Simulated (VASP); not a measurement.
A run of VASP 6.6.1:

Contents of INCAR:

```
PREC     = Accurate       # precision mode
ENCUT    = 600            # plane-wave cutoff, eV
EDIFF    = 1E-7           # SCF threshold, eV
ISMEAR   = 0              # smearing method
SIGMA    = 0.05           # smearing width, eV
LREAL    = False          # projectors in reciprocal space
LASPH    = True           # aspherical terms in the spheres
NELM     = 120            # most SCF steps
ALGO     = Normal         # electronic algorithm
ISIF     = 4              # what is computed and relaxed
LWAVE    = False          # write WAVECAR
LCHARG   = False          # write CHGCAR
GGA      = RP             # functional
IBRION   = 2              # ionic algorithm
NSW      = 60             # ionic steps
EDIFFG   = -0.01          # ionic threshold
GGA_COMPAT= False        
NELMIN   = 4
```

KPOINTS

```
regular mesh
0
Gamma
  10 10 8
```

The input POSCAR:

```
WC
1.0
    2.9535523594      0.0000000000      0.0000000000
   -1.4767761797      2.5578513746      0.0000000000
    0.0000000000      0.0000000000      2.8743815372
W C
1 1
Direct
    0.0000000000      0.0000000000      0.0000000000
    0.6666666667      0.3333333333      0.5000000000
```

Potentials or basis: VASP PAW PBE potentials, release 64 (W_sv, C).

The run is started by

```bash
$ cat potpaw_PBE.64/W_sv/POTCAR potpaw_PBE.64/C/POTCAR > POTCAR
$ mpirun -np 1 vasp_std > vasp.out
```

Hardware: 1 thread of Intel Xeon 8481C (shared host).

Estimate the wall time of this run.

Wall time 19 s on 1 thread of Intel Xeon 8481C (shared host), peak memory 0.16 GiB. Counts: scf iterations 25, k points 70, ion steps 3.
